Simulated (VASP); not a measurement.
Crystal: LaB.

```xyz
2
Lattice="0.0000 2.7630 2.7630 2.7630 0.0000 2.7630 2.7630 2.7630 0.0000" Properties=species:S:1:pos:R:3 pbc="T T T"
La    0.0000    0.0000    0.0000
B     2.7630    2.7630    2.7630
```

The cell was generated, and may not be a known phase.

- Program: VASP 6.6.1
- Task: relaxation of cell and atoms
- Functional: PBE
- Potentials or basis: VASP PAW PBE potentials, release 64 (La, B)
- Cutoff: 500 eV
- k mesh: 6 × 6 × 6
- Occupations: gaussian, width 0.1 eV
- Spin: no spin polarisation

At the start: pressure 4.9 GPa; volume 21.09 Å³/atom.

Task: How do energy, volume and symmetry change on relaxing?

Result: Over 3 steps the energy falls by 22.7 meV/atom and the volume is 22.68 Å³/atom (+7.5 %); space group Fm-3m (No. 225, to 0.1 Å) before and after.

The path:
```tsv
step	energy change (eV)	largest force (eV/Å)	pressure (GPa)	volume (Å³)
1	0.0000	0.0000	4.88	42.19
2	-0.0424	0.0000	-1.05	46.23
3	-0.0453	0.0000	0.01	45.35
```

Final structure:
```yaml
crystal:
  lattice:
    - [0.00000, 2.83043, 2.83043]
    - [2.83043, 0.00000, 2.83043]
    - [2.83043, 2.83043, 0.00000]
  atoms:
    - { symbol: La, position: [0.00000, 0.00000, 0.00000] }
    - { symbol: B, position: [0.50000, 0.50000, 0.50000] }
```

Time and hardware: the PBE cell relaxation behind this (2 atoms in its input) took 37 s of wall time on one MPI rank of Intel Xeon (Emerald Rapids). The command was `mpirun -np 1 vasp_std > vasp.out`. The host was shared, so the time is rough.
